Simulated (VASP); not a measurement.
A run of VASP 6.6.1:

The input POSCAR:

```
Sr
1.0
    4.1807002141      0.0000000000      0.0000000000
   -2.0903501071      3.6205925910      0.0000000000
    0.0000000000      0.0000000000      7.2615000000
Sr
2
Direct
    0.3333333333      0.6666666667      0.2500000000
    0.6666666667      0.3333333333      0.7500000000
```

INCAR.step1

```
SYSTEM = Sr
ALGO = Normal ; EDIFF = 1E-4
ENCUT = 520 ; GGA = PE
ISMEAR = 0 ; LASPH = .TRUE.
LCHARG = .FALSE. ; LREAL = .FALSE.
LWAVE = .TRUE. ; NBANDS = 17
NELM = 60 ; PREC = Accurate
SIGMA = 0.15
```

Contents of INCAR.step2:

```
SYSTEM = Sr
ALGO = Normal ; EDIFF = 1E-6
ENCUT = 520 ; ISIF = 2
ISMEAR = 0 ; ISTART = 1
LASPH = .TRUE. ; LCHARG = .FALSE.
LMIXTAU = .TRUE. ; LREAL = .FALSE.
LWAVE = .FALSE. ; METAGGA = R2SCAN
NBANDS = 17 ; NELM = 60
PREC = Accurate ; SIGMA = 0.15
```

File KPOINTS:

```
k-points
0
G
  12 12 8
  0 0 0
```

Potentials or basis: VASP PAW PBE potentials, release 64 (Sr_sv).

Command:

```console
$ cat potpaw_PBE.64/Sr_sv/POTCAR > POTCAR
$ cp INCAR.step1 INCAR
$ mpirun -np 1 vasp_std > vasp.out
$ cp INCAR.step2 INCAR
$ mpirun -np 1 vasp_std > vasp.out
```

Hardware: 1 thread of Oxide Virtual Turin-like Processor, on a shared host.

Task: How long does it take, and how much memory?

Result: Wall time 9.5 min on 1 thread of Oxide Virtual Turin-like Processor, with other jobs on the host, peak memory 0.3 GiB. Counts: k points 95.
